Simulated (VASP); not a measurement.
Write the native input for VASP 6.6.1 that does the following.

* Task: single point
* Functional: PBE
* Potentials or basis: VASP PAW PBE potentials, release 64 (Pd, Te)
* Cutoff: 400 eV
* k mesh: 6 × 6 × 1
* Occupations: fermi-dirac, width 0.02 eV
* Spin: non-collinear spin, zero start, spin-orbit coupling
* Starting moments: [[0.0, 0.0, 0.0], [0.0, 0.0, 0.0], [0.0, 0.0, 0.0]] μB
* Dipole correction: yes
* Further INCAR settings: ALGO = Normal; EDIFF = 1e-06; NBANDS = 35; NELMDL = -8

The structure of Te2Pd lies in POSCAR:

```
Te2Pd
1.0
    3.9875892173      0.0000000000      0.0000000000
   -1.9937946086      3.4533535621      0.0000000000
    0.0000000000      0.0000000000     30.6184551592
Pd Te
1 2
Direct
    0.0000000000      0.0000000000      0.2939403687
    0.3333333333      0.6666666667      0.3393655957
    0.6666666667      0.3333333333      0.2485151418
```

The input as run:

INCAR

```
PREC = Accurate
ENCUT = 400
EDIFF = 1E-6
ISMEAR = -1
SIGMA = 0.02
LREAL = False
LASPH = True
NELM = 200
ALGO = Normal
ISIF = 2
LWAVE = False
LCHARG = False
LNONCOLLINEAR = True
MAGMOM = 0 0 0 0 0 0 0 0 0
LORBIT = 11
LSORBIT = True
GGA_COMPAT = False
LORBMOM = True
LMAXMIX = 4
LDIPOL = True
IDIPOL = 3
DIPOL = 0.5 0.5 0.294
GGA = PE
NBANDS = 35
NELMDL = -8
```

KPOINTS

```
Automatic mesh
0
Gamma
  6 6 1
```

Potentials or basis: VASP PAW PBE potentials, release 64 (Pd, Te).

The run is started by

```bash
$ cat potpaw_PBE.64/Pd/POTCAR potpaw_PBE.64/Te/POTCAR > POTCAR
$ mpirun -np 1 vasp_ncl > vasp.out
```

Results of the run:

```json
{
  "Largest force": "0.112 eV/Å",
  "Net moment": "0.00 μB per cell",
  "Valence electrons inside the program's atomic spheres": "Pd 9.55; Te 3.33"
}
```

Run time: 12 min on 1 thread of Intel Xeon 8481C, with other jobs on the host, peak memory 0.97 GiB.
